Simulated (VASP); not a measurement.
Runs of VASP 6.6.1 on Co. It takes space group P6_3/mmc (No. 194, hexagonal). Conventional cell: a = 2.507 Å, b = 2.507 Å, c = 4.069 Å, α = 90.00°, β = 90.00°, γ = 120.00°. Co (site symmetry -6m2) has 12 Co at 2.50 to 2.51 Å within 3.3 Å. 

```csv
fixed moment (μB),pressure (GPa),moment (μB)
-,-8.2,3.56
3.88,(b),3.88
0.78,(a),0.78
4.66,5.1,4.66
1.55,-20.1,1.55
```

Alike in all rows: task single point; level r2SCAN; potentials or basis VASP PAW PBE potentials, release 64 (Co); spin collinear, ferromagnetic start; cell as given; k mesh 13 × 13 × 7; cutoff (eV) 520; smearing fermi-dirac 0.1 eV.

Problem. Estimate the missing entries.

Solution. (a) -21.5; (b) -5.0.

Caveats: the PAW data sets were made with another functional, which shifts forces and pressure a little; the cell stands under tension (at least some runs); the total moment is fixed, so each spin has its own Fermi level and the state may be an excited one (at least some runs); the stress differs along the axes, from 1 to 12 GPa (at least some runs).

Time and hardware: 5 timed runs behind this (r2SCAN single point; inputs of 2 atoms) took 3.2 to 4.2 min of wall time each (median 3.4 min), on one MPI rank of AMD EPYC 7R13 (Zen 3) or Intel Xeon Platinum 8488C (Sapphire Rapids). Launch command: `mpirun -np 1 vasp_std > vasp.out`. The hosts were shared with other jobs.
